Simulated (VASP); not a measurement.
# InGa3Se2 (P6/mmm) in VASP: further runs, part 2 of 2

VASP 6.6.1.

### Step 5. Relaxation of cell and atoms, PBE

The input, INCAR:

```
ALGO     = Normal         # electronic algorithm
EDIFF    = 1E-6           # SCF threshold, eV
EDIFFG   = -0.04          # ionic threshold
ENCUT    = 600            # plane-wave cutoff, eV
GGA      = PE             # functional
IBRION   = 2              # ionic algorithm
ISIF     = 3              # what is computed and relaxed
ISMEAR   = 0              # smearing method
LASPH    = T              # aspherical terms in the spheres
LCHARG   = F              # write CHGCAR
LREAL    = F              # projectors in reciprocal space
LWAVE    = F              # write WAVECAR
NELM     = 60             # most SCF steps
NSW      = 90             # ionic steps
PREC     = Accurate       # precision mode
SIGMA    = 0.1            # smearing width, eV
```

The input, KPOINTS:

```
k-points
0
Gamma
  3 3 6
```

The input, POSCAR:

```
InGa3Se2
1.0
    6.5428376900      0.0000000000      0.0000000000
   -3.2714188500      5.6662636600      0.0000000000
    0.0000000000      0.0000000000      3.6280937200
In Ga Se
1 3 2
Direct
    0.0000000000      0.0000000000      0.0000000000
    0.5000000000      0.0000000000      0.5000000000
    0.5000000000      0.5000000000      0.5000000000
    0.0000000000      0.5000000000      0.5000000000
    0.3333333300      0.6666666700      0.0000000000
    0.6666666700      0.3333333300      0.0000000000
```

Launch:

```
> cat potpaw_PBE.64/In_d/POTCAR potpaw_PBE.64/Ga_d/POTCAR potpaw_PBE.64/Se/POTCAR > POTCAR
> mpirun -np 1 vasp_std > vasp.out
```

It took 15 min on 1 thread of Oxide Virtual Turin-like, shared host; peak memory 0.31 GiB.

It converged, with:

- Free energy: -18.4296 eV
- Relaxed volume: 25.25 Å³/atom
- Relaxed cell: a = 6.360 Å, b = 6.360 Å, c = 4.325 Å, α = 90.00°, β = 90.00°, γ = 120.00°
- Space group after relaxing (to 0.1 Å): P6/mmm (No. 191)
- Energy gained by relaxing: 165.5 meV/atom
- Ionic steps: 10
- Pressure after relaxing: 0.0 GPa
- Band gap on the k mesh: zero (bands 32 and 33 overlap by 1.23 eV)

Step by step:
```csv
step,energy change (eV),largest force (eV/Å),pressure (GPa),volume (Å³)
1,0.0000,0.0000,7.66,134.51
2,-0.6714,0.0000,1.31,156.37
3,-0.7279,0.0000,-0.40,165.13
4,-0.7282,0.0000,-0.58,166.15
5,-0.8043,0.0000,-0.76,165.20
6,-0.9388,0.0000,-1.63,161.71
7,-0.9910,0.0000,-0.39,153.10
8,-0.9924,0.0000,-0.08,151.32
9,-0.9924,0.0000,-0.10,151.53
10,-0.9930,0.0000,-0.03,151.49
```

Final structure:
```
In Ga Se
1.0
     6.35986    0.00000    0.00000
    -3.17993    5.50780    0.00000
     0.00000    0.00000    4.32481
In Ga Se
1 3 2
Direct
  0.00000 0.00000 0.00000
  0.50000 0.00000 0.50000
  0.50000 0.50000 0.50000
  0.00000 0.50000 0.50000
  0.33333 0.66667 0.00000
  0.66667 0.33333 0.00000
```

Levels at points of the mesh, in eV from the Fermi level:
| k point | band 30 | band 31 | band 32 | band 33 | band 34 | band 35 |
| --- | --- | --- | --- | --- | --- | --- |
| (0.00, 0.00, 0.00) | -2.20 | -0.51 | 0.56 | 0.56 | 1.01 | 1.01 |
| (0.00, 0.00, 0.50) | -2.26 | -2.26 | -0.59 | -0.59 | -0.40 | 2.66 |

Caveat: the k points lie up to 0.38 Å⁻¹ apart in the final cell, too coarse for converged energies and pressures of a metal; a cell axis changed by over 15 % at a fixed basis, so the end point is rough; spin-orbit coupling is left out, which moves the levels of the heavy elements.

### Step 6. Relaxation of cell and atoms, PBE

This run uses another cell than the first one, of 25.18 Å³/atom.

The input, INCAR:

```
ALGO = Fast ; EDIFF = 1E-6
EDIFFG = -0.01 ; ENCUT = 600
GGA = PE ; IBRION = 2
ISIF = 3 ; ISMEAR = 0
LASPH = True ; LCHARG = False
LREAL = False ; LWAVE = False
NELM = 100 ; NSW = 100
PREC = Accurate ; SIGMA = 0.1
```

The input, KPOINTS:

```
k-points
0
Gamma
  6 6 10
```

The input, POSCAR:

```
InGa3Se2
1.0
    6.3596832571      0.0000000000      0.0000000000
   -3.1798416285      5.5076472607      0.0000000000
    0.0000000000      0.0000000000      4.3132578254
In Ga Se
1 3 2
Direct
    0.0000000000      0.0000000000      0.0000000000
    0.5000000000      0.0000000000      0.5000000000
    0.5000000000      0.5000000000      0.5000000000
    0.0000000000      0.5000000000      0.5000000000
    0.3333333333      0.6666666667      0.0000000000
    0.6666666667      0.3333333333      0.0000000000
```

Potentials or basis: VASP PAW PBE potentials, release 64 (In_d, Ga_d, Se).

Launch:

```
> cat potpaw_PBE.64/In_d/POTCAR potpaw_PBE.64/Ga_d/POTCAR potpaw_PBE.64/Se/POTCAR > POTCAR
> mpirun -np 1 vasp_std > vasp.out
```

It took 44 min on 1 thread of Oxide Virtual Turin-like, shared host; peak memory 0.49 GiB.

The run converged. Its results:

* Free energy: -18.5074 eV
* Relaxed volume: 24.61 Å³/atom
* Relaxed cell: a = 6.200 Å, b = 6.200 Å, c = 4.437 Å, α = 90.00°, β = 90.00°, γ = 120.00°
* Space group after relaxing (to 0.1 Å): P6/mmm (No. 191)
* Energy gained by relaxing: 7.4 meV/atom
* Ionic steps: 7
* Pressure after relaxing: 0.0 GPa
* Band gap on the k mesh: zero (bands 32 and 33 overlap by 1.06 eV)

The path:
```tsv
step	energy change (eV)	largest force (eV/Å)	pressure (GPa)	volume (Å³)
1	0.0000	0.0000	0.09	151.08
2	-0.0251	0.0000	-0.30	151.37
3	-0.0353	0.0000	-0.68	151.65
4	-0.0437	0.0000	-0.18	148.88
5	-0.0444	0.0000	-0.08	148.10
6	-0.0435	0.0000	0.24	146.54
7	-0.0445	0.0000	0.01	147.69
```

Final structure:
```
In Ga Se
1.0
     6.19958    0.00000    0.00000
    -3.09979    5.36899    0.00000
     0.00000    0.00000    4.43692
In Ga Se
1 3 2
Cartesian
  0.0000 0.0000 0.0000
  3.0998 0.0000 2.2185
  1.5499 2.6845 2.2185
  -1.5499 2.6845 2.2185
  0.0000 3.5793 0.0000
  3.0998 1.7897 0.0000
```

Levels at points of the mesh, in eV from the Fermi level:
```
           k point  band 30  band 31  band 32  band 33  band 34  band 35
(0.00, 0.00, 0.00)    -2.11    -0.74     0.53     0.53     1.37     1.37
(0.50, 0.00, 0.00)    -1.75    -1.75     0.09     0.75     1.28     2.17
(0.00, 0.00, 0.50)    -2.09    -2.09    -0.53    -0.53    -0.17     2.65
(0.50, 0.00, 0.50)    -1.86    -1.06     0.14     0.49     2.18     2.30
```

Caveat: spin-orbit coupling is left out, which moves the levels of the heavy elements.

### Step 7. Summary

```tsv
task	cell	k mesh	cutoff (eV)	gap on the mesh (eV)	pressure (GPa)	relaxed volume (Å³/atom)
single point	a = 6.543, b = 6.543, c = 3.628 Å, angles 90.0, 90.0, 120.0°, 6 atoms	3 × 3 × 6	520	none	7.7	-
single point	a = 6.360, b = 6.360, c = 4.313 Å, angles 90.0, 90.0, 120.0°, 6 atoms	3 × 3 × 6	520	none	0.1	-
single point	a = 6.199, b = 6.199, c = 4.436 Å, angles 90.0, 90.0, 120.0°, 6 atoms	6 × 6 × 10	520	none	0.0	-
relaxation of cell and atoms	relaxed from a = 6.543, b = 6.543, c = 3.628 Å, angles 90.0, 90.0, 120.0°, 6 atoms	3 × 3 × 6	600	none	0.0	25.25
relaxation of cell and atoms	relaxed from a = 6.360, b = 6.360, c = 4.313 Å, angles 90.0, 90.0, 120.0°, 6 atoms	6 × 6 × 10	600	none	0.0	24.61
```

Alike in all rows: level PBE; potentials or basis VASP PAW PBE potentials, release 64 (In_d, Ga_d, Se); no spin polarisation; smearing gaussian 0.1 eV.

Caveats: some runs use coarse meshes; spin-orbit coupling is left out, which moves the levels of the heavy elements; a cell axis changed by over 15 % at a fixed basis, so the end point is rough (at least some runs).

Absolute energies hang on the potentials; compare differences alone.
